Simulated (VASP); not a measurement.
Write the native input for VASP 6.6.1 that does the following.

```yaml
Task: single point
Functional: PBE
Potentials_or_basis: VASP PAW PBE potentials, release 64 (Sr_sv, Cl)
Cutoff: 520 eV
k_mesh: 6 × 6 × 6
Occupations: gaussian, width 0.01 eV
Spin: no spin polarisation
Dipole_correction: no
Further_INCAR_settings: ALGO = Normal; EDIFF = 1e-06; NBANDS = 33
```

The structure of SrCl2 lies in POSCAR:

```
SrCl2
1.0
   -2.8367415133      2.8367415133      6.9560553035
    2.8367415133     -2.8367415133      6.9560553035
    2.8367415133      2.8367415133     -6.9560553035
Sr Cl
2 4
Direct
    0.7500000000      0.2500000000      0.5000000000
    0.0000000000      0.0000000000      0.0000000000
    0.5403727397      0.0403727397      0.5000000000
    0.7903727397      0.7903727397      0.0000000000
    0.2096272603      0.2096272603      0.0000000000
    0.9596272603      0.4596272603      0.5000000000
```

These files were run (other wordings do the same):

INCAR

```
SYSTEM = SrCl2
ALGO = Normal
EDIFF = 1E-6
ENCUT = 520
GGA = PE
ISIF = 2
ISMEAR = 0
LASPH = .TRUE.
LCHARG = .FALSE.
LREAL = .FALSE.
LWAVE = .FALSE.
NBANDS = 33
NELM = 100
PREC = Accurate
SIGMA = 0.01
```

KPOINTS

```
k-points
0
G
  6 6 6
  0 0 0
```

Potentials or basis: VASP PAW PBE potentials, release 64 (Sr_sv, Cl).

Run with:

```console
$ cat potpaw_PBE.64/Sr_sv/POTCAR potpaw_PBE.64/Cl/POTCAR > POTCAR
$ mpirun -np 1 vasp_std > vasp.out
```

Results of the run:

| Property | Result |
| --- | --- |
| Pressure | 0.5 GPa |
| Largest force | 0.011 eV/Å |
| Band gap on the k mesh | 5.51 eV (least direct gap 5.68 eV) |

Run time: 5 min on 1 thread of Intel(R) Xeon(R) Platinum 8375C CPU @ 2.90GHz (Ice Lake), with other jobs on the host, peak memory 0.58 GiB.
